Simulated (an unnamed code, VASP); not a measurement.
One calculation of Rb2Cd6Pb, two programs

```
CELL_PARAMETERS angstrom
0.00000 5.01700 5.01700
5.01700 0.00000 5.01700
5.01700 5.01700 0.00000
ATOMIC_POSITIONS crystal
Rb 0.25000 0.25000 0.25000
Rb 0.75000 0.75000 0.75000
Pb 0.00000 0.00000 0.00000
Cd 0.76000 0.24000 0.24000
Cd 0.24000 0.76000 0.24000
Cd 0.24000 0.76000 0.76000
Cd 0.76000 0.24000 0.76000
Cd 0.24000 0.24000 0.76000
Cd 0.76000 0.76000 0.24000
```

Alike in both runs: task single point; functional PBEsol; k mesh 3 × 3 × 3; occupations methfessel-paxton of order 1, width 0.1256 eV; no spin polarisation.

|  | VASP | unnamed code |
| --- | --- | --- |
| version | VASP 6.6.1 | unnamed code |
| potentials or method | VASP PAW PBE potentials, release 64 (Rb_sv, Pb_d, Cd) | PAW plane waves |
| plane-wave cutoff (eV) | 500 | 420 |
| valence electrons in the cell | 104 | 152 |

```csv
,VASP,unnamed code,unnamed code less VASP
gap on the k mesh at the Fermi level (eV),none,none,-
pressure (GPa),15.6,15.1,-0.45
rms of the force components (eV/Å),2.754,2.687,-0.0666
```

VASP's potentials were made for PBE, not for PBEsol. Atom by atom the forces differ by 0.067 eV/Å (rms over components). A gap of «none» marks a metal or a gap that the smearing closes. VASP's potentials hold 104 valence electrons a cell and the unnamed code's 152, so a difference there can come from the potentials and not from the codes.

The k mesh is coarse, so the values compare programs but aren't converged. Spin-orbit coupling is off throughout.
